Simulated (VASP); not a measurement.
Here is a VASP 6.6.1 calculation.

File INCAR:

```
SYSTEM = Se
PREC = Accurate ; ENCUT = 600
EDIFF = 1E-6 ; ISMEAR = -1
SIGMA = 0.05 ; LREAL = .FALSE.
LASPH = .TRUE. ; NELM = 100
ALGO = Normal ; ISIF = 3
LWAVE = .FALSE. ; LCHARG = .FALSE.
GGA = PE ; IBRION = 2
NSW = 32 ; EDIFFG = -0.005
PSTRESS = 660.0
```

KPOINTS

```
regular mesh
0
G
  15 15 15
  0 0 0
```

Contents of POSCAR:

```
Se
1.0
    2.4822146258      0.0000000000      0.0000000000
    0.0000000000      2.4822146258      0.0000000000
    0.0000000000      0.0000000000      2.4822146258
Se
1
Direct
    0.0000000000      0.0000000000      0.0000000000
```

Potentials or basis: VASP PAW PBE potentials, release 64 (Se).

The run is started by

```console
$ cat potpaw_PBE.64/Se/POTCAR > POTCAR
$ mpirun -np 1 vasp_std > vasp.out
```

**Question.** What does it give for the relaxed volume?

**Answer.** 15.33 Å³/atom.

**Question.** Estimate the band gap on the k mesh.

**Answer.** Zero (bands 3 and 4 overlap by 9.51 eV).

Final structure:
```
Se
1.0
     2.48396    0.00000    0.00000
     0.00000    2.48396    0.00000
     0.00000    0.00000    2.48396
Se
1
Cartesian
  0.0000 0.0000 0.0000
```

Caveat: the cell is relaxed towards a set pressure, so the run minimises the enthalpy, not the energy.

Timing: the PBE cell relaxation behind this needed 10 s of wall time on one MPI rank of Intel Xeon 8481C. The host was shared with other jobs, which can slow a run.
